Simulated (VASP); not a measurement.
# Ni (Im-3m) in VASP: a series of runs

Runs on Ni. Level: PBE. Tasks: single point.

All numbers are computed with VASP 6.6.1; they aren't measurements. Logs are shortened: lines on timing, memory, paths and dates and some standing lists are left out, and cuts for length are marked.

## 1. The cell of the first run

Symmetry: Im-3m, No. 229, cubic system. The conventional cell has a = 2.830 Å, b = 2.830 Å, c = 2.830 Å, α = 90.00°, β = 90.00°, γ = 90.00°. Within 3.2 Å of Ni (site symmetry m-3m) lie 14 Ni at 2.45 to 2.83 Å.

This isn't the form of Ni at room conditions, which is fcc.

## 2. Single point, PBE

The input, INCAR:

```
ALGO     = Normal         # electronic algorithm
EDIFF    = 1E-6           # SCF threshold, eV
ENCUT    = 520            # plane-wave cutoff, eV
GGA      = PE             # functional
ISIF     = 2              # what is computed and relaxed
ISMEAR   = -1             # smearing method
LASPH    = True           # aspherical terms in the spheres
LCHARG   = False          # write CHGCAR
LREAL    = False          # projectors in reciprocal space
LWAVE    = False          # write WAVECAR
NBANDS   = 11             # bands
NELM     = 60             # most SCF steps
PREC     = Accurate       # precision mode
SIGMA    = 0.06122561905347299 # smearing width, eV
```

The input, KPOINTS:

```
k-points
0
Gamma
  55 55 55
```

The input, POSCAR:

```
Ni
1.0
   -1.4151616725      1.4151616725      1.4151616725
    1.4151616725     -1.4151616725      1.4151616725
    1.4151616725      1.4151616725     -1.4151616725
Ni
1
Direct
    0.0000000000      0.0000000000      0.0000000000
```

Potentials or basis: VASP PAW PBE potentials, release 64 (Ni).

Launch:

```
$ cat potpaw_PBE.64/Ni/POTCAR > POTCAR
$ mpirun -np 1 vasp_std > vasp.out
```

OUTCAR:

```text
EDIFF = 1E-6
   ENCUT = 520
   GGA = PE
   ISIF = 2
   ISMEAR = -1
   LASPH = True
   LREAL = False
   NELM = 60
   PREC = Accurate

 ion  position               nearest neighbor table
   1  0.000  0.000  0.000-

  LATTYP: Found a body centered cubic cell.
 ALAT       =     2.8303233450

  Lattice vectors:

 A1 = (  -1.4151616725,   1.4151616725,   1.4151616725)
 A2 = (   1.4151616725,  -1.4151616725,   1.4151616725)
 A3 = (   1.4151616725,   1.4151616725,  -1.4151616725)

Analysis of symmetry for initial positions (statically):
=====================================================================
 Subroutine PRICEL returns:
 Original cell was already a primitive cell.

 Routine SETGRP: Setting up the symmetry group for a
 body centered cubic supercell.

 Subroutine GETGRP returns: Found 48 space group operations
 (whereof 48 operations were pure point group operations)
 out of a pool of 48 trial point group operations.

The static configuration has the point symmetry O_h .

Analysis of symmetry for dynamics (positions and initial velocities):
=====================================================================
 Subroutine PRICEL returns:
 Original cell was already a primitive cell.

 Routine SETGRP: Setting up the symmetry group for a
 body centered cubic supercell.

 Subroutine GETGRP returns: Found 48 space group operations
 (whereof 48 operations were pure point group operations)
 out of a pool of 48 trial point group operations.

The dynamic configuration has the point symmetry O_h .

 Subroutine INISYM returns: Found 48 space group operations
 (whereof 48 operations are pure point group operations),
 and found     1 'primitive' translations

----------------------------------------------------------------------------------------

                                     Primitive cell

  volume of cell :      11.3365

  direct lattice vectors                    reciprocal lattice vectors
    -1.415161673  1.415161673  1.415161673     0.000000000  0.353316522  0.353316522
     1.415161673 -1.415161673  1.415161673     0.353316522  0.000000000  0.353316522
     1.415161673  1.415161673 -1.415161673     0.353316522  0.353316522  0.000000000

  length of vectors
     2.451131918  2.451131918  2.451131918     0.499665017  0.499665017  0.499665017

  position of ions in fractional coordinates (direct lattice)
     0.000000000  0.000000000  0.000000000

  ion indices of the primitive-cell ions
   primitive index   ion index
                 1           1

----------------------------------------------------------------------------------------

 KPOINTS: k-points

Automatic generation of k-mesh.
 Grid dimensions read from file:
 generate k-points for:   55   55   55

 Generating k-lattice:

  Cartesian coordinates                     Fractional coordinates (reciprocal lattice)
     0.000000000  0.006423937  0.006423937     0.018181818  0.000000000  0.000000000
     0.006423937  0.000000000  0.006423937     0.000000000  0.018181818  0.000000000
     0.006423937  0.006423937  0.000000000     0.000000000  0.000000000  0.018181818

  Length of vectors
     0.009084818  0.009084818  0.009084818

  Shift w.r.t. Gamma in fractional coordinates (k-lattice)
     0.000000000  0.000000000  0.000000000

 Subroutine IBZKPT returns following result:
 ===========================================

 Found   4060 irreducible k-points:

 Following reciprocal coordinates:
            Coordinates               Weight
  0.000000  0.000000  0.000000      1.000000
  0.018182  0.000000  0.000000     12.000000
  0.036364  0.000000  0.000000     12.000000
  0.054545  0.000000  0.000000     12.000000
  0.072727  0.000000  0.000000     12.000000
  0.090909  0.000000  0.000000     12.000000
[... 16 lines left out ...]
  0.400000  0.000000  0.000000     12.000000
  0.418182  0.000000  0.000000     12.000000
 [... further k-points ...]
   k-points           NKPTS =   4060   k-points in BZ     NKDIM =   4060   number of bands    NBANDS=     11
   number of dos      NEDOS =    301   number of ions     NIONS =      1
   total plane-waves  NPLWV =   5832
   dimension x,y,z NGX =    18 NGY =   18 NGZ =   18
   dimension x,y,z NGXF=    36 NGYF=   36 NGZF=   36
   ions per type =               1
   NGX,Y,Z   is equivalent  to a cutoff of  12.21, 12.21, 12.21 a.u.
   NGXF,Y,Z  is equivalent  to a cutoff of  24.42, 24.42, 24.42 a.u.
 SYSTEM =  unknown system
   PREC   = accura    normal or accurate (medium, high low for compatibility)
   ISTART =      0    job   : 0-new  1-cont  2-samecut
   ICHARG =      2    charge: 1-file 2-atom 10-const
   ISPIN  =      1    spin polarized calculation?
   LNONCOLLINEAR =      F non collinear calculations
   LSORBIT =      F    spin-orbit coupling
   LASPH  =      T    aspherical Exc in radial PAW
   ENCUT  =  520.0 eV  38.22 Ry    6.18 a.u.   4.56  4.56  4.56*2*pi/ulx,y,z
   NELM   =     60;   NELMIN=  2; NELMDL= -5     # of ELM steps
   EDIFF  = 0.1E-05   stopping-criterion for ELM
   LREAL  =      F    real-space projection
   EDIFFG = 0.1E-04   stopping-criterion for IOM
   NSW    =      0    number of steps for IOM
   IBRION =     -1    ionic relax: 0-MD 1-quasi-New 2-CG
   NFREE  =      0    steps in history (QN), initial steepest desc. (CG)
   ISIF   =      2    stress and relaxation
   ISYM   =      2    0-nonsym 1-usesym 2-fastsym
   POTIM  = 0.5000    time-step for ionic-motion
   TEBEG  =    0.0;   TEEND  =   0.0 temperature during run
   PSTRESS=    0.0 pullay stress
   NELECT =      10.0000    total number of electrons
   NUPDOWN=      -1.0000    fix difference up-down
   EMIN   =  10.00;   EMAX   =-10.00  energy-range for DOS
   EFERMI =   0.00;   METHOD = LEGACY
   ISMEAR =    -1;   SIGMA  =   0.06  broadening in eV -4-tet -1-fermi 0-gaus
   EFERMI_NEDOS =   21; number of points for ismear=-14 and -15
   IALGO  =     38    algorithm
   IMIX   =      4    mixing-type and parameters
     AMIX     =   0.40;   BMIX     =  1.00
     AMIX_MAG =   1.60;   BMIX_MAG =  1.00
  volume/ion in A,a.u.               =      11.34        76.50
  Fermi-wavevector in a.u.,A,eV,Ry     =   1.570057  2.966978 33.539439  2.465079
  Thomas-Fermi vector in A             =   2.671847
   LORBIT       =      0    0 simple, 1 ext, 2 COOP (PROOUT), +10 PAW based schemes
   GGA     = PE    functional components
   LHFCALC =     F    Hartree Fock is set to
   AEXX    =    0.0000 exact exchange contribution
   IVDW    =     0    specifies the selected vdW correction
   LEPSILON=     F    determine dielectric tensor
   LRPA    =     F    only Hartree local field effects (RPA)
 non-spin polarized calculation
  energy-cutoff  :      520.00
  volume of cell :       11.34
 maximum number of plane-waves:       321
   NGX =  9   NGY =  9   NGZ =  9

 number of electron      10.0000000 magnetization

 number of electron       9.9999989 magnetization

 Free energy of the ion-electron system (eV)
  ---------------------------------------------------
  ext. energy  EPLUGINS =         0.00000000
  ---------------------------------------------------
  free energy    TOTEN  =        -5.36260718 eV

  energy without entropy =       -5.33549880  energy(sigma->0) =       -5.34905299

 E-fermi :   8.5987     XC(G=0): -13.0099

 val. band max:        8.5986326424   @ k =  -0.4545  -0.4909   0.3818
 cond. band min:       8.5989009239   @ k =  -0.4182  -0.4364   0.1636
 fundamental gap:      0.0002682815
 Fermi energy:         8.5987168277

 k-point     1 :       0.0000    0.0000    0.0000
  band No.  band energies     occupation
      1       0.0676      2.00000
      2       6.8246      2.00000
      3       6.8246      2.00000
      4       6.8246      2.00000
      5       8.0766      1.99960
      6       8.0766      1.99960
      7      34.6606      0.00000
      8      34.6606      0.00000
      9      34.6606      0.00000
     10      39.3022      0.00000
     11      39.3022      0.00000

 k-point     2 :       0.0182    0.0000    0.0000
  band No.  band energies     occupation
      1       0.0809      2.00000
      2       6.8215      2.00000
      3       6.8244      2.00000
      4       6.8306      2.00000
      5       8.0734      1.99962
      6       8.0769      1.99960
      7      34.5321      0.00000
      8      34.6364      0.00000
      9      34.6390      0.00000
     10      39.0028      0.00000
     11      39.2234      0.00000

 k-point     3 :       0.0364    0.0000    0.0000
  band No.  band energies     occupation
      1       0.1209      2.00000
      2       6.8124      2.00000
      3       6.8238      2.00000
      4       6.8484      2.00000
      5       8.0641      1.99968
      6       8.0775      1.99960
      7      34.1653      0.00000
      8      34.5598      0.00000
      9      34.5764      0.00000
     10      38.5690      0.00000
     11      38.8348      0.00000

 k-point     4 :       0.0545    0.0000    0.0000
  band No.  band energies     occupation
      1       0.1873      2.00000
      2       6.7974      2.00000
      3       6.8225      2.00000
      4       6.8781      2.00000
      5       8.0491      1.99975
      6       8.0787      1.99959
      7      33.6054      0.00000
      8      34.4206      0.00000
      9      34.4780      0.00000
     10      38.2018      0.00000
     11      38.3447      0.00000

 k-point     5 :       0.0727    0.0000    0.0000
  band No.  band energies     occupation
      1       0.2799      2.00000
      2       6.7767      2.00000
      3       6.8202      2.00000
      4       6.9192      2.00000
      5       8.0295      1.99982
      6       8.0804      1.99958
      7      32.9032      0.00000
      8      34.2088      0.00000
      9      34.3512      0.00000
     10      37.6775      0.00000
     11      37.9166      0.00000
[... 211 lines left out ...]
 k-point    21 :       0.3636    0.0000    0.0000
  band No.  band energies     occupation
      1       4.0059      2.00000
      2       6.0853      2.00000
      3       7.2247      2.00000
      4       7.9889      1.99991
      5       8.1863      1.99763
      6       8.5441      1.41860
      7      18.6627      0.00000
      8      28.2847      0.00000
      9      29.3741      0.00000
     10      32.1926      0.00000
     11      35.2959      0.00000

 k-point    22 :       0.3818    0.0000    0.0000
  band No.  band energies     occupation
      1       4.1593      2.00000
      2       6.0504      2.00000
      3       7.4557      2.00000
      4       8.0162      1.99985
      5       8.1946      1.99728
      6       8.6427      0.65572
      7      17.9194      0.00000
      8      28.0655      0.00000
      9      29.0832      0.00000
     10      32.1281      0.00000
     11      35.2812      0.00000

 k-point    23 :       0.4000    0.0000    0.0000
  band No.  band energies     occupation
      1       4.2748      2.00000
      2       6.0197      2.00000
      3       7.7081      2.00000
      4       8.0590      1.99970
      5       8.2021      1.99693
      6       8.7311      0.20650
      7      17.2233      0.00000
      8      27.8761      0.00000
      9      28.8299      0.00000
     10      32.0731      0.00000
     11      35.2724      0.00000

 k-point    24 :       0.4182    0.0000    0.0000
  band No.  band energies     occupation
      1       4.3579      2.00000
      2       5.9936      2.00000
      3       7.9077      1.99997
      4       8.1748      1.99803
      5       8.2087      1.99658
      6       8.8076      0.06382
      7      16.5864      0.00000
      8      27.7173      0.00000
      9      28.6158      0.00000
     10      32.0275      0.00000
     11      35.2679      0.00000

 [... further k-points ...]

------------------------ aborting loop because EDIFF is reached ----------------------------------------

  FORCE on cell =-STRESS in cart. coord.  units (eV):
  Direction    XX          YY          ZZ          XY          YZ          ZX
  --------------------------------------------------------------------------------------
  -------------------------------------------------------------------------------------
  Total       -0.4970179     -0.4970179     -0.4970179      0.0000000      0.0000000      0.0000000
  in kB      -70.2432260    -70.2432260    -70.2432260      0.0000000      0.0000000      0.0000000
  external PRESSURE =     -70.2432260 kB  Pullay stress =       0.0000000 kB

 VOLUME and BASIS-vectors are now :
 -----------------------------------------------------------------------------
  energy-cutoff  :      520.00
  volume of cell :       11.34
      direct lattice vectors                 reciprocal lattice vectors
    -1.415161673  1.415161673  1.415161673     0.000000000  0.353316522  0.353316522
     1.415161673 -1.415161673  1.415161673     0.353316522  0.000000000  0.353316522
     1.415161673  1.415161673 -1.415161673     0.353316522  0.353316522  0.000000000

 POSITION                                       TOTAL-FORCE (eV/Angst)
 -----------------------------------------------------------------------------------
      0.00000      0.00000      0.00000         0.000000      0.000000      0.000000
 -----------------------------------------------------------------------------------
    total drift:                                0.000000      0.000000      0.000000

  FREE ENERGIE OF THE ION-ELECTRON SYSTEM (eV)
  ---------------------------------------------------
  free  energy   TOTEN  =        -5.3626071812 eV

  energy  without entropy=       -5.3354988003  energy(sigma->0) =       -5.34905299
```

It took 4.7 min on 1 thread of Intel Xeon Platinum 8259CL at 2.50GHz (Skylake/Cascade Lake), shared host; peak memory 0.59 GiB.

Results:

| Item | Value |
| --- | --- |
| Free energy | -5.3626 eV |
| Pressure | -7.0 GPa |
| Band gap on the k mesh | zero (bands 5 and 6 overlap by 0.96 eV) |

Caveat: the cell stands under tension; the run has no spin polarisation.

## 3. Single point, PBE

This run uses another cell than the first one, of 11.55 Å³/atom.

The input, INCAR:

```
SYSTEM = Ni
ALGO = Normal
EDIFF = 1E-6
ENCUT = 520
GGA = PE
ISIF = 2
ISMEAR = -1
LASPH = .TRUE.
LCHARG = .FALSE.
LREAL = .FALSE.
LWAVE = .FALSE.
NBANDS = 11
NELM = 60
PREC = Accurate
SIGMA = 0.06122561905347299
```

The input, KPOINTS:

```
k-points
0
G
  55 55 55
  0 0 0
```

The input, POSCAR:

```
Ni
1.0
   -1.4241756841      1.4241756841      1.4241756841
    1.4241756841     -1.4241756841      1.4241756841
    1.4241756841      1.4241756841     -1.4241756841
Ni
1
Direct
    0.0000000000      0.0000000000      0.0000000000
```

Potentials or basis: VASP PAW PBE potentials, release 64 (Ni).

Launch:

```
$ cat potpaw_PBE.64/Ni/POTCAR > POTCAR
$ mpirun -np 1 vasp_std > vasp.out
```

Wall time 4.8 min (1 thread of Intel Xeon Platinum 8259CL at 2.50GHz (Skylake/Cascade Lake), shared host); peak memory 0.59 GiB.

It converged, with:

- Free energy: -5.3510 eV
- Pressure: -9.9 GPa
- Band gap on the k mesh: zero (bands 5 and 6 overlap by 0.93 eV)

Levels at points of the mesh, in eV from the Fermi level:
```csv
k point,band 1,band 2,band 3,band 4,band 5,band 6,band 7,band 8,band 9,band 10
"(0.00, 0.00, 0.00)",-8.40,-1.73,-1.73,-1.73,-0.51,-0.51,25.86,25.86,25.86,30.39
```

Caveat: the cell stands under tension; the run has no spin polarisation. Spin polarisation is off, so any magnetic state and its effect on volume and gap are missing.
